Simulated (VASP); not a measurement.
Here is a VASP 6.6.1 calculation.

Contents of INCAR:

```
SYSTEM = Er4Br
PREC     = Accurate       ! precision mode
ENCUT    = 500            ! plane-wave cutoff, eV
EDIFF    = 1E-6           ! SCF threshold, eV
ISMEAR   = 0              ! smearing method
SIGMA    = 0.1            ! smearing width, eV
LREAL    = .False.        ! projectors in reciprocal space
LASPH    = .True.         ! aspherical terms in the spheres
NELM     = 200            ! most SCF steps
ALGO     = Normal         ! electronic algorithm
ISIF     = 2              ! what is computed and relaxed
LWAVE    = .False.        ! write WAVECAR
LCHARG   = .True.         ! write CHGCAR
GGA      = PE             ! functional
LELF     = .True.         ! ELF
LVHAR    = .True.       
NBANDS   = 30             ! bands
GGA_COMPAT= .False.      
LMAXMIX  = 6              ! l up to which the mixer works
```

Contents of KPOINTS:

```
Automatic mesh
0
Gamma
  4 4 4
  0 0 0
```

The input POSCAR:

```
Er4Br
1.0
   -2.8328221477      2.8328221477      4.6016825358
    2.8328221477     -2.8328221477      4.6016825358
    2.8328221477      2.8328221477     -4.6016825358
Er Br
4 1
Direct
    0.5000000000      0.0000000000      0.5000000000
    0.0000000000      0.5000000000      0.5000000000
    0.1988681159      0.1988681159      0.0000000000
    0.8011318841      0.8011318841      0.0000000000
    0.5000000000      0.5000000000      0.0000000000
```

Potentials or basis: VASP PAW PBE potentials, release 64 (Er_3, Br), 4f in core.

Run with:

```console
$ cat potpaw_PBE.64/Er_3/POTCAR potpaw_PBE.64/Br/POTCAR > POTCAR
$ mpirun -np 1 vasp_std > vasp.out
```

Problem. Estimate the pressure.

Solution. 0.4 GPa.

Problem. Predict the largest force.

Solution. 0.023 eV/Å.

Stress tensor (GPa, compression positive):
```
0.31 0.00 0.00
0.00 0.31 0.00
0.00 0.00 0.57
```

Caveat: spin-orbit coupling is left out, which moves the levels of the heavy elements; the 4f electrons are frozen in the core, so they carry no moment and show no levels; an odd number of electrons without spin polarisation forces a metal; a magnetic or distorted state may lie lower; the run has no spin polarisation. Spin polarisation is off, so any magnetic state and its effect on volume and gap are missing.

Run time: the PBE single point behind this (5 atoms in its input) needed 65 s of wall time on one MPI rank of Intel Xeon 6975P-C (Granite Rapids). The host was shared with other jobs, which can slow a run.
